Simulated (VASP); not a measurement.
Write the native input for VASP 6.6.1 that does the following.

```
Task                   : single point
Functional             : PBE
Potentials or basis    : VASP PAW PBE potentials, release 64 (Mg)
Cutoff                 : 600 eV
k mesh                 : 6 × 6 × 6
Occupations            : gaussian, width 0.1 eV
Spin                   : no spin polarisation
Dipole correction      : no
Further INCAR settings : ALGO = Normal; EDIFF = 1e-06; NBANDS = 10
```

The structure of Mg lies in POSCAR:

```
Mg
1.0
   -2.2731760000      2.2731760000      4.2422110000
    2.2731760000     -2.2731760000      4.2422110000
    2.2731760000      2.2731760000     -4.2422110000
Mg
3
Direct
    0.5000000000      0.5000000000      0.0000000000
    0.2500000000      0.7500000000      0.5000000000
    0.7500000000      0.2500000000      0.5000000000
```

This cell differs from its parent crystal: atoms taken out.

These files were run (other wordings do the same):

INCAR

```
SYSTEM = Mg
PREC = Accurate
ENCUT = 600
EDIFF = 1E-6
ISMEAR = 0
SIGMA = 0.1
LREAL = .FALSE.
LASPH = .TRUE.
NELM = 120
ALGO = Normal
ISIF = 2
LWAVE = .FALSE.
LCHARG = .FALSE.
GGA = PE
NBANDS = 10
GGA_COMPAT = .FALSE.
```

KPOINTS

```
regular mesh
0
G
  6 6 6
  0 0 0
```

Potentials or basis: VASP PAW PBE potentials, release 64 (Mg).

Launch:

```bash
$ cat potpaw_PBE.64/Mg/POTCAR > POTCAR
$ mpirun -np 1 vasp_std > vasp.out
```

It gave:

| Quantity | Value |
| --- | --- |
| Pressure | -1.0 GPa |
| Band gap on the k mesh | zero (bands 3 and 4 overlap by 3.33 eV) |

Caveat: the cell differs from its parent crystal (atoms taken out).

Run time: 38 s on 1 thread of Intel(R) Xeon(R) Platinum 8375C CPU @ 2.90GHz (Ice Lake), with other jobs on the host, peak memory 0.3 GiB.
